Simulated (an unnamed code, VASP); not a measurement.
**One calculation of SnGeTe2, two programs**

File INCAR:

```
SYSTEM = SnGeTe2
  ALGO = Normal
  EDIFF = 1E-6
  ENCUT = 500
  GGA = PE
  GGA_COMPAT = .FALSE.
  ISIF = 2
  ISMEAR = 0
  LASPH = .TRUE.
  LCHARG = .TRUE.
  LELF = .TRUE.
  LREAL = .FALSE.
  LVHAR = .TRUE.
  LWAVE = .FALSE.
  NBANDS = 50
  NELM = 120
  PREC = Accurate
  SIGMA = 0.1
```

KPOINTS

```
k-points
0
G
  4 4 2
  0 0 0
```

POSCAR

```
SnGeTe2
1.0
    4.7804964300      0.0000000000      0.0000000000
    0.0000000000      4.0747557300      0.0000000000
    0.0000000000      0.0000000000     11.9603841900
Sn Ge Te
2 2 4
Direct
    0.3872196100      0.7500000000      0.6323416200
    0.6127803900      0.2500000000      0.3676583800
    0.1127803900      0.7500000000      0.1323416200
    0.8872196100      0.2500000000      0.8676583800
    0.5022179500      0.7500000000      0.8553769000
    0.9977820500      0.7500000000      0.3553769000
    0.4977820500      0.2500000000      0.1446231000
    0.0022179500      0.2500000000      0.6446231000
```

Input for the unnamed code:

```yaml
crystal:
  lattice:
    - [4.78049643, 0.0, 0.0]
    - [0.0, 4.07475573, 0.0]
    - [0.0, 0.0, 11.96038419]
  atoms:
    - { symbol: Sn, position: [0.38721961, 0.75, 0.63234162] }
    - { symbol: Sn, position: [0.61278039, 0.25, 0.36765838] }
    - { symbol: Ge, position: [0.11278039, 0.75, 0.13234162] }
    - { symbol: Ge, position: [0.88721961, 0.25, 0.86765838] }
    - { symbol: Te, position: [0.50221795, 0.75, 0.8553769] }
    - { symbol: Te, position: [0.99778205, 0.75, 0.3553769] }
    - { symbol: Te, position: [0.49778205, 0.25, 0.1446231] }
    - { symbol: Te, position: [0.00221795, 0.25, 0.6446231] }
basis:
  ecutwfc: 420
kpoints:
  mp_grid: { grid: [4, 4, 2] }
hamiltonian:
  xc: pbe
scf:
  occupations: { method: gaussian, width: 0.1 }
  lower_state_search: "off"
output:
  forces: true
  stress: true
  eigenvalues: true
```

Alike in both runs: task single point; functional PBE; k mesh 4 × 4 × 2; occupations gaussian, width 0.1 eV; no spin polarisation.

|  | VASP | unnamed code |
| --- | --- | --- |
| version | VASP 6.6.1 | unnamed code |
| potentials or method | VASP PAW PBE potentials, release 64 (Sn_d, Ge_d, Te) | scalar-relativistic, plane waves, PAW |
| plane-wave cutoff (eV) | 500 | 420 |
| valence electrons in the cell | 80 | 120 |

VASP gave:

| Property | Result |
| --- | --- |
| gap on the k mesh at the Fermi level (eV) | 0.40 |
| least direct gap on the mesh (eV) | 0.40 |
| pressure (GPa) | 7.5 |
| traceless stress, the component that is largest in VASP (GPa) | -1.29 |
| rms of the force components (eV/Å) | 0.924 |

Q: Which values does the unnamed code return?

A: gap on the k mesh at the Fermi level (eV): 0.42; least direct gap on the mesh (eV): 0.42; pressure (GPa): 7.5; traceless stress, the component that is largest in VASP (GPa): -1.26; rms of the force components (eV/Å): 0.911.

Atom by atom the forces differ by 0.014 eV/Å (rms over components). VASP's potentials hold 80 valence electrons a cell and the unnamed code's 120, so a difference there can come from the potentials and not from the codes.

Spin-orbit coupling is off throughout.

Cost of the runs:

- unnamed code: 33 s of wall time on 1 thread of an Intel Xeon at 2.5 GHz (Skylake/Cascade Lake), started by `dft run input.yaml --threads 1 --pin off --max-ram 2560MiB --backend cpu --events-out ev --progress --plain --runs-dir out`.

Each time is that of a single run on a shared host, so it is rough. A time includes anything else that the run computed. The unnamed code was a development build.
